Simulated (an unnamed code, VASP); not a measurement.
**Two plane-wave programs on P5N2**

```
CELL_PARAMETERS angstrom
8.60479 0.00000 0.00000
0.00000 8.60479 0.00000
0.00000 0.00000 2.58393
ATOMIC_POSITIONS crystal
N 0.21345 0.71345 0.50000
N 0.28655 0.21345 0.50000
N 0.78655 0.28655 0.50000
N 0.71345 0.78655 0.50000
P 0.27498 0.56030 0.00000
P 0.43970 0.27498 0.00000
P 0.72502 0.43970 0.00000
P 0.56030 0.72502 0.00000
P 0.77498 0.93970 0.00000
P 0.93970 0.22502 0.00000
P 0.22502 0.06030 0.00000
P 0.06030 0.77498 0.00000
P 0.50000 0.00000 0.00000
P 0.00000 0.50000 0.00000
```

Alike in both runs: functional LDA; k mesh 4 × 4 × 10; occupations fermi-dirac, width 0.0157 eV; no spin polarisation.

The unnamed code relaxed the structure, and its values are those at the end. VASP's run is a single point on that final structure, the one shown.

|  | VASP | unnamed code |
| --- | --- | --- |
| version | VASP 6.6.1 | unnamed code |
| potentials or method | VASP PAW LDA potentials, release 64 (N, P) | PAW plane waves |
| plane-wave cutoff (eV) | 520 | 420 |
| valence electrons in the cell | 70 | 70 |

|  | VASP | unnamed code | unnamed code less VASP |
| --- | --- | --- | --- |
| pressure (GPa) | -6.1 | -5.8 | +0.21 |
| rms of the force components (eV/Å) | 0.029 | 0.011 | -0.0185 |

LDA's correlation is that of Perdew and Zunger in VASP and of Perdew and Wang (1992) in the unnamed code. The unnamed code's warnings: stress scf threshold loose.

Run times:

- unnamed code: 213 s of wall time on 2 threads of an Arm Neoverse V2, started by `dft run input.yaml --threads 2 --pin off --max-ram 2560MiB --backend cpu --events-out ev --progress --plain --runs-dir out`.

Each time is that of a single run on a shared host, so it is rough. The unnamed code's time covers its whole relaxation, of 14 steps. The unnamed code was a development build.
